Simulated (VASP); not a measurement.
**Co: single point with BLYP+D3(BJ)**

The system is Co.

```
Co
1.0
     2.47056    0.00000    0.00000
    -1.23528    2.13957    0.00000
     0.00000    0.00000    8.08823
Co
4
Direct
  0.66667 0.33333 0.75000
  0.00000 0.00000 0.50000
  0.33333 0.66667 0.25000
  0.00000 0.00000 0.00000
```

```
Program             : VASP 6.6.1
Task                : single point
Functional          : BLYP
Dispersion          : D3(BJ)
Potentials or basis : VASP PAW PBE potentials, release 64 (Co)
Cutoff              : 520 eV
k mesh              : 12 × 12 × 4
Occupations         : fermi-dirac, width 0.05 eV
Spin                : collinear spin, ferromagnetic start
Starting moments    : [2.0, 2.0, 2.0, 2.0] μB
```

The pressure is -1.9 GPa, the net moment is 6.38 μB per cell and the site moments are Co +1.62, +1.59 (each value once) μB. The valence electrons inside the program's atomic spheres are Co 8.33. The dispersion energy per atom is -0.968 eV.

Stress tensor (GPa, compression positive):
```
-0.77  0.00  0.00
 0.00 -0.77  0.00
 0.00  0.00 -4.28
```

Levels at points of the mesh, in eV from the Fermi level:
Spin up:
| k point | band 18 | band 19 | band 20 | band 21 | band 22 | band 23 | band 24 | band 25 |
| --- | --- | --- | --- | --- | --- | --- | --- | --- |
| (0.00, 0.00, 0.00) | -1.45 | -1.45 | -1.13 | -1.13 | -0.74 | -0.74 | -0.05 | 6.33 |
| (0.50, 0.00, 0.00) | -0.49 | -0.48 | -0.46 | 0.49 | 1.59 | 2.65 | 3.26 | 7.15 |
| (0.00, 0.00, 0.50) | -1.60 | -1.60 | -1.60 | -0.91 | -0.91 | -0.91 | -0.91 | 9.39 |
| (0.50, 0.00, 0.50) | -0.62 | -0.50 | -0.50 | 1.42 | 1.42 | 2.97 | 2.97 | 7.51 |
Spin down:
| k point | band 11 | band 12 | band 13 | band 14 | band 15 | band 16 | band 17 | band 18 |
| --- | --- | --- | --- | --- | --- | --- | --- | --- |
| (0.00, 0.00, 0.00) | -1.17 | -0.89 | -0.89 | -0.85 | -0.85 | -0.04 | 0.02 | 0.02 |
| (0.50, 0.00, 0.00) | -0.83 | -0.12 | -0.09 | 0.74 | 1.17 | 1.19 | 1.20 | 1.23 |
| (0.00, 0.00, 0.50) | -1.09 | -1.09 | -0.98 | -0.98 | -0.98 | -0.98 | 0.21 | 0.21 |
| (0.50, 0.00, 0.50) | -0.76 | -0.76 | -0.21 | -0.21 | 0.80 | 0.80 | 1.19 | 1.19 |

It took 93 s on 1 thread of AMD EPYC 9R45 96-Core Processor (Zen 5), with other jobs on the host, peak memory 0.21 GiB.

Caveat: the PAW data sets were made with another functional, which shifts forces and pressure a little.
